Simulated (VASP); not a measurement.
# Ni (P6/mmm) in VASP: further runs, part 2 of 2

VASP 6.6.1. Earlier steps stand in the parts before.

### 3 Single point, revPBE, collinear spin, ferromagnetic start

This run uses another cell than the first one, of 11.36 Å³/atom.

Input file INCAR:

```
PREC = Accurate
ENCUT = 520
EDIFF = 1E-7
ISMEAR = -1
SIGMA = 0.05
LREAL = False
LASPH = True
NELM = 150
ALGO = Normal
ISIF = 2
LWAVE = False
LCHARG = False
ISPIN = 2
MAGMOM = 0.668 0.717 0.717
LORBIT = 11
LMAXMIX = 4
GGA = RE
NBANDS = 26
```

Input file KPOINTS:

```
regular mesh
0
Gamma
  12 12 17
```

Input file POSCAR:

```
Ni
1.0
    4.0187318727      0.0000000000      0.0000000000
   -2.0093659364      3.4803238928      0.0000000000
    0.0000000000      0.0000000000      2.4363582151
Ni
3
Direct
    0.0000000000      0.0000000000      0.0000000000
    0.3333333333      0.6666666667      0.5000000000
    0.6666666667      0.3333333333      0.5000000000
```

Potentials or basis: VASP PAW PBE potentials, release 64 (Ni).

Started as:

```
> cat potpaw_PBE.64/Ni/POTCAR > POTCAR
> mpirun -np 1 vasp_std > vasp.out
```

OUTCAR:

```text
PREC = Accurate
   ENCUT = 520
   EDIFF = 1E-7
   ISMEAR = -1
   LREAL = False
   LASPH = True
   NELM = 150
   ISIF = 2
   ISPIN = 2
   LORBIT = 11
   GGA = RE

 ion  position               nearest neighbor table
   1  0.000  0.000  0.000-   2 2.62   3 2.62   2 2.62   3 2.62   3 2.62   3 2.62   2 2.62   2 2.62
                             3 2.62   3 2.62   2 2.62   2 2.62
   2  0.333  0.667  0.500-   3 2.32   3 2.32   3 2.32   1 2.62   1 2.62   1 2.62   1 2.62   1 2.62
                             1 2.62
   3  0.667  0.333  0.500-   2 2.32   2 2.32   2 2.32   1 2.62   1 2.62   1 2.62   1 2.62   1 2.62
                             1 2.62

  LATTYP: Found a hexagonal cell.
 ALAT       =     4.0187318727
 C/A-ratio  =     0.6062505020

  Lattice vectors:

 A1 = (   4.0187318727,   0.0000000000,   0.0000000000)
 A2 = (  -2.0093659364,   3.4803238928,   0.0000000000)
 A3 = (   0.0000000000,   0.0000000000,   2.4363582151)

Analysis of symmetry for initial positions (statically):
=====================================================================
 Subroutine PRICEL returns:
 Original cell was already a primitive cell.

 Routine SETGRP: Setting up the symmetry group for a
 hexagonal supercell.

 Subroutine GETGRP returns: Found 24 space group operations
 (whereof 24 operations were pure point group operations)
 out of a pool of 24 trial point group operations.

The static configuration has the point symmetry D_6h.

Analysis of symmetry for dynamics (positions and initial velocities):
=====================================================================
 Subroutine PRICEL returns:
 Original cell was already a primitive cell.

 Routine SETGRP: Setting up the symmetry group for a
 hexagonal supercell.

 Subroutine GETGRP returns: Found 24 space group operations
 (whereof 24 operations were pure point group operations)
 out of a pool of 24 trial point group operations.

The dynamic configuration has the point symmetry D_6h.

Analysis of structural, dynamic, and magnetic symmetry:
=====================================================================
 Subroutine PRICEL returns:
 Original cell was already a primitive cell.

 Routine SETGRP: Setting up the symmetry group for a
 hexagonal supercell.

 Subroutine GETGRP returns: Found 24 space group operations
 (whereof 24 operations were pure point group operations)
 out of a pool of 24 trial point group operations.

The overall configuration has the point symmetry D_6h.

 Subroutine INISYM returns: Found 24 space group operations
 (whereof 24 operations are pure point group operations),
 and found     1 'primitive' translations

----------------------------------------------------------------------------------------

                                     Primitive cell

  volume of cell :      34.0761

  direct lattice vectors                    reciprocal lattice vectors
     4.018731873  0.000000000  0.000000000     0.248834715  0.143664790  0.000000000
    -2.009365936  3.480323893  0.000000000     0.000000000  0.287329579  0.000000000
     0.000000000  0.000000000  2.436358215     0.000000000  0.000000000  0.410448675

  length of vectors
     4.018731873  4.018731873  2.436358215     0.287329579  0.287329579  0.410448675

[... 77 lines left out ...]
   LNONCOLLINEAR =      F non collinear calculations
   LSORBIT =      F    spin-orbit coupling
   LASPH  =      T    aspherical Exc in radial PAW
   ENCUT  =  520.0 eV  38.22 Ry    6.18 a.u.   7.47  7.47  4.53*2*pi/ulx,y,z
   NELM   =    150;   NELMIN=  2; NELMDL= -5     # of ELM steps
   EDIFF  = 0.1E-06   stopping-criterion for ELM
   LREAL  =      F    real-space projection
   EDIFFG = 0.1E-05   stopping-criterion for IOM
   NSW    =      0    number of steps for IOM
   IBRION =     -1    ionic relax: 0-MD 1-quasi-New 2-CG
   NFREE  =      0    steps in history (QN), initial steepest desc. (CG)
   ISIF   =      2    stress and relaxation
   ISYM   =      2    0-nonsym 1-usesym 2-fastsym
   POTIM  = 0.5000    time-step for ionic-motion
   TEBEG  =    0.0;   TEEND  =   0.0 temperature during run
   PSTRESS=    0.0 pullay stress
   NELECT =      30.0000    total number of electrons
   NUPDOWN=      -1.0000    fix difference up-down
   EMIN   =  10.00;   EMAX   =-10.00  energy-range for DOS
   EFERMI =   0.00;   METHOD = LEGACY
   ISMEAR =    -1;   SIGMA  =   0.05  broadening in eV -4-tet -1-fermi 0-gaus
   EFERMI_NEDOS =   21; number of points for ismear=-14 and -15
   IALGO  =     38    algorithm
   IMIX   =      4    mixing-type and parameters
     AMIX     =   0.40;   BMIX     =  1.00
     AMIX_MAG =   1.60;   BMIX_MAG =  1.00
  volume/ion in A,a.u.               =      11.36        76.65
  Fermi-wavevector in a.u.,A,eV,Ry     =   1.569033  2.965042 33.495684  2.461863
  Thomas-Fermi vector in A             =   2.670975
   LORBIT       =     11    0 simple, 1 ext, 2 COOP (PROOUT), +10 PAW based schemes
   GGA     = RE    functional components
   LHFCALC =     F    Hartree Fock is set to
   AEXX    =    0.0000 exact exchange contribution
   IVDW    =     0    specifies the selected vdW correction
   LEPSILON=     F    determine dielectric tensor
   LRPA    =     F    only Hartree local field effects (RPA)
 spin polarized calculation
  energy-cutoff  :      520.00
  volume of cell :       34.08
 maximum number of plane-waves:       939
 NGX is ok and might be reduce to    30

 number of electron      29.9999999 magnetization       1.9128739

 Free energy of the ion-electron system (eV)
  ---------------------------------------------------
  ext. energy  EPLUGINS =         0.00000000
  ---------------------------------------------------
  free energy    TOTEN  =       -14.85168423 eV

  energy without entropy =      -14.79823836  energy(sigma->0) =      -14.82496130

 E-fermi :   8.8906     XC(G=0): -12.9020

 val. band max:        8.8898833930   @ k =   0.0833   0.0000   0.4118
 cond. band min:       8.8923446597   @ k =   0.3333   0.0833   0.0000
 fundamental gap:      0.0024612667
 Fermi energy:         8.8906266419

 spin component 1

 k-point     1 :       0.0000    0.0000    0.0000
  band No.  band energies     occupation
      1       0.1971      1.00000
      2       4.8393      1.00000
      3       5.8775      1.00000
      4       5.8775      1.00000
      5       5.8838      1.00000
      6       5.8838      1.00000
[... 685 lines left out ...]
     25      28.9559      0.00000
     26      30.5431      0.00000

 [... further k-points ...]

 spin component 2

 k-point     1 :       0.0000    0.0000    0.0000
  band No.  band energies     occupation
      1       0.1477      1.00000
      2       5.4067      1.00000
      3       6.3726      1.00000
      4       6.3726      1.00000
      5       6.4186      1.00000
      6       6.4186      1.00000
[... 685 lines left out ...]
     25      28.9889      0.00000
     26      30.6230      0.00000

 [... further k-points ...]

------------------------ aborting loop because EDIFF is reached ----------------------------------------

  FORCE on cell =-STRESS in cart. coord.  units (eV):
  Direction    XX          YY          ZZ          XY          YZ          ZX
  --------------------------------------------------------------------------------------
  -------------------------------------------------------------------------------------
  Total        0.0087254      0.0087254      0.0366213     -0.0000000     -0.0000000      0.0000000
  in kB        0.4102489      0.4102489      1.7218477     -0.0000000     -0.0000000      0.0000000
  external PRESSURE =       0.8474485 kB  Pullay stress =       0.0000000 kB

 VOLUME and BASIS-vectors are now :
 -----------------------------------------------------------------------------
  energy-cutoff  :      520.00
  volume of cell :       34.08
      direct lattice vectors                 reciprocal lattice vectors
     4.018731873  0.000000000  0.000000000     0.248834715  0.143664790  0.000000000
    -2.009365936  3.480323893  0.000000000     0.000000000  0.287329579  0.000000000
     0.000000000  0.000000000  2.436358215     0.000000000  0.000000000  0.410448675

 POSITION                                       TOTAL-FORCE (eV/Angst)
 -----------------------------------------------------------------------------------
      0.00000      0.00000      0.00000         0.000000      0.000000      0.000000
     -0.00000      2.32022      1.21818         0.000000     -0.000000      0.000000
      2.00937      1.16011      1.21818        -0.000000      0.000000      0.000000
 -----------------------------------------------------------------------------------
    total drift:                               -0.000000      0.000000      0.000000

  FREE ENERGIE OF THE ION-ELECTRON SYSTEM (eV)
  ---------------------------------------------------
  free  energy   TOTEN  =       -14.8516842350 eV

  energy  without entropy=      -14.7982383605  energy(sigma->0) =      -14.82496130

 total charge

# of ion       s       p       d       tot
------------------------------------------
    1        0.461   0.444   8.289   9.194
    2        0.494   0.468   8.318   9.279
    3        0.494   0.468   8.318   9.279
--------------------------------------------------
tot          1.448   1.380  24.924  27.752

 magnetization (x)

# of ion       s       p       d       tot
------------------------------------------
    1       -0.003  -0.025   0.654   0.626
    2       -0.007  -0.023   0.695   0.665
    3       -0.007  -0.023   0.695   0.665
--------------------------------------------------
tot         -0.016  -0.071   2.044   1.956
```

Run time: 5.9 min. Hardware: 1 thread of Intel Xeon 8259CL, shared host; peak memory 0.31 GiB.

Results:

- Free energy: -14.8517 eV
- Pressure: 0.1 GPa
- Net moment: 1.91 μB per cell
- Site moments: Ni +0.63, +0.67 (each value once) μB
- Valence electrons inside the program's atomic spheres: Ni 9.19, 9.28 (each value once)

Levels at points of the mesh, in eV from the Fermi level:
Spin up:
```csv
k point,band 13,band 14,band 15,band 16,band 17,band 18,band 19,band 20
"(0.00, 0.00, 0.00)",-1.48,-1.48,-0.47,-0.47,5.89,5.89,5.92,5.92
"(0.50, 0.00, 0.00)",-0.76,-0.76,-0.70,-0.70,-0.52,0.17,5.95,15.22
```
Spin down:
```tsv
k point	band 12	band 13	band 14	band 15	band 16	band 17
(0.00, 0.00, 0.00)	-0.84	-0.79	-0.79	0.25	0.25	6.14
(0.50, 0.00, 0.00)	-0.24	-0.05	-0.03	-0.02	0.09	0.09
```

Caveat: the PAW data sets were made with another functional, which shifts forces and pressure a little.
